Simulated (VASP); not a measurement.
Write the native input for VASP 6.6.1 that does the following.

```yaml
Task: relaxation of the atoms
Functional: PBE
Potentials_or_basis: VASP PAW PBE potentials, release 64 (Si, Ni)
Cutoff: 520 eV
k_mesh: 9 × 9 × 1
Occupations: gaussian, width 0.1 eV
Spin: no spin polarisation
Dipole_correction: yes
Further_INCAR_settings: ALGO = Normal; EDIFF = 1e-07; NELMDL = -8; IBRION = 2; EDIFFG = -0.02; NSW = 80
```

The structure of Si2Ni lies in POSCAR:

```
Si2Ni
1.0
    3.8514612489      0.0000000000      0.0000000000
   -1.9257306244      3.3354632832      0.0000000000
    0.0000000000      0.0000000000     26.0064672945
Si Ni
8 4
Direct
    0.0000000000      0.0000000000      0.2883898038
    0.3333333333      0.6666666667      0.3488498598
    0.6666666667      0.3333333333      0.4093099159
    0.0000000000      0.0000000000      0.4697699720
    0.3333333333      0.6666666667      0.5302300280
    0.6666666667      0.3333333333      0.5906900841
    0.0000000000      0.0000000000      0.6511501402
    0.3333333333      0.6666666667      0.7116101962
    0.6666666667      0.3333333333      0.3186198318
    0.3333333333      0.6666666667      0.4395399439
    0.0000000000      0.0000000000      0.5604600561
    0.6666666667      0.3333333333      0.6813801682
```

The input as run:

INCAR

```
PREC = Accurate ; ENCUT = 520
EDIFF = 1E-7 ; ISMEAR = 0
SIGMA = 0.1 ; LREAL = False
LASPH = True ; NELM = 120
ALGO = Normal ; ISIF = 2
LWAVE = False ; LCHARG = False
LDIPOL = True ; IDIPOL = 3
DIPOL = 0.5 0.5 0.500 ; GGA = PE
IBRION = 2 ; NSW = 80
EDIFFG = -0.02 ; GGA_COMPAT = False
NELMIN = 4 ; NELMDL = -8
```

KPOINTS

```
regular mesh
0
Gamma
  9 9 1
```

Potentials or basis: VASP PAW PBE potentials, release 64 (Si, Ni).

Run with:

```bash
$ cat potpaw_PBE.64/Si/POTCAR potpaw_PBE.64/Ni/POTCAR > POTCAR
$ mpirun -np 1 vasp_std > vasp.out
```

It gave:

```json
{
 "Energy gained by relaxing": "8.7 meV/atom",
 "Ionic steps": "12",
 "Largest force after relaxing": "0.010 eV/Å",
 "Band gap on the k mesh": "zero (bands 36 and 37 overlap by 1.46 eV)"
}
```

It took 27 min on 1 thread of AMD EPYC 9R45 (Zen 5) (shared host), peak memory 0.52 GiB.
